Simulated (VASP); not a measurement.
Ni3F2:

```
Ni F
1.0
     3.31947    0.00000    0.00000
    -1.65973    2.87474    0.00000
     0.00000    0.00000    5.16456
Ni F
3 2
Direct
  0.00000 0.00000 0.00000
  0.33333 0.66667 0.64500
  0.66667 0.33333 0.35500
  0.33333 0.66667 0.24500
  0.66667 0.33333 0.75500
```

```yaml
Program: VASP 6.6.1
Task: relaxation of cell and atoms
Functional: PBE
Potentials_or_basis: VASP PAW PBE potentials, release 64 (Ni, F)
Cutoff: 600 eV
k_mesh: 6 × 6 × 4
Occupations: gaussian, width 0.1 eV
Spin: collinear spin, ferromagnetic start
Starting_moments: "[1.0, 1.02, 1.02, 0.0, 0.0] μB"
```

At the start: pressure 35.1 GPa; volume 9.86 Å³/atom.

Problem. How do energy, volume and symmetry change on relaxing?

Solution. Over 28 steps the energy falls by 661.1 meV/atom and the volume is 11.78 Å³/atom (+19.5 %); space group P-3m1 (No. 164, to 0.1 Å) before and after; moment 3.08 μB per cell.

Step by step:
```
step  energy change (eV)  largest force (eV/Å)  pressure (GPa)  volume (Å³)
   1              0.0000                1.9355           35.11        49.28
   2             -1.1997                0.6460           -6.02        66.35
   3             -1.2693                0.8442           -0.83        62.00
   4             -1.2697                0.8292           -1.13        62.28
   5             -1.3681                0.9153           -1.36        61.99
   6             -1.7385                1.0409           -1.66        61.09
   7             -2.5754                0.9541           -0.31        59.17
   8             -1.0896                4.2107           35.37        54.87
   9             -2.8252                0.6770            2.47        58.38
  10             -2.8680                0.4762            5.61        57.74
  11             -2.9286                0.7368            4.98        58.74
  12             -2.9499                1.0550            4.59        59.92
  13             -3.0351                0.8149            1.22        61.46
  14             -3.0897                0.4160           -4.23        64.33
  15             -3.1629                0.2882           -3.68        63.78
  16             -3.2347                0.2510           -2.69        62.77
  17             -3.2416                0.4726           -2.20        62.32
  18             -3.2725                0.4138           -0.09        60.77
  19             -3.2813                0.3433            2.14        59.32
  20             -3.2968                0.1402            0.69        59.32
  21             -3.2973                0.1319            0.39        59.32
  22             -3.3002                0.0908           -0.21        59.52
  23             -3.3013                0.0304           -1.13        59.86
  24             -3.3014                0.0431           -0.94        59.77
  25             -3.3032                0.0366           -0.42        59.52
  26             -3.3035                0.0999           -0.05        59.33
  27             -3.3043                0.0820           -0.06        59.23
  28             -3.3057                0.0272            0.05        58.91
```

Final structure:
```yaml
crystal:
  lattice:
    - [3.09096, 0.00000, 0.00000]
    - [-1.54548, 2.67685, 0.00000]
    - [0.00000, 0.00000, 7.12047]
  atoms:
    - { symbol: Ni, position: [0.00000, 0.00000, 0.00000] }
    - { symbol: Ni, position: [0.33333, 0.66667, 0.59993] }
    - { symbol: Ni, position: [0.66667, 0.33333, 0.40007] }
    - { symbol: F, position: [0.33333, 0.66667, 0.14600] }
    - { symbol: F, position: [0.66667, 0.33333, 0.85400] }
```

Caveat: the k points lie up to 0.39 Å⁻¹ apart in the final cell; the volume moved by over 15 % at a fixed basis, so the end points are rough.

The PBE cell relaxation behind this (5 atoms in its input) needed 40 min of wall time on one MPI rank of Intel Xeon 6975P-C (Granite Rapids). Launch command: `mpirun -np 1 vasp_std > vasp.out`. The host was shared, so the time is rough.
